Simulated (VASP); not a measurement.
Ca3PbN, 5 atoms in the cell. It takes space group Pm-3m (No. 221, cubic). The conventional cell has a = 5.954 Å, b = 5.954 Å, c = 5.954 Å, α = 90.00°, β = 90.00°, γ = 90.00°. Ca (site symmetry 4/mmm) has 2 Pb at 2.98 Å within 3.9 Å. Within 3.9 Å of Pb (site symmetry m-3m) lie 6 Ca at 2.98 Å. N (site symmetry m-3m) has 12 Ca at 4.21 Å and 8 Pb at 5.16 Å within 5.5 Å. 

| Quantity | Value |
| --- | --- |
| Program | VASP 6.6.1 |
| Task | single point |
| Functional | PBE |
| Potentials or basis | VASP PAW PBE potentials, release 64 (Ca_sv, Pb_d, N) |
| Cutoff | 600 eV |
| k mesh | 2 × 2 × 2 |
| Occupations | fermi-dirac, width 0.1 eV |
| Spin | no spin polarisation |
| Dipole correction | no |
| Further INCAR settings | ALGO = Normal; EDIFF = 1e-06; NBANDS = 32 |

Potentials or basis: VASP PAW PBE potentials, release 64 (Ca_sv, Pb_d, N).

Run with:

```bash
$ cat potpaw_PBE.64/Ca_sv/POTCAR potpaw_PBE.64/Pb_d/POTCAR potpaw_PBE.64/N/POTCAR > POTCAR
$ mpirun -np 1 vasp_std > vasp.out
```

Hardware: 1 thread of Intel Xeon 8481C, on a shared host.

Q: How long does it take, and how much memory?

A: Wall time 43 s on 1 thread of Intel Xeon 8481C, with other jobs on the host, peak memory 0.34 GiB. Counts: scf iterations 16, k points 4.
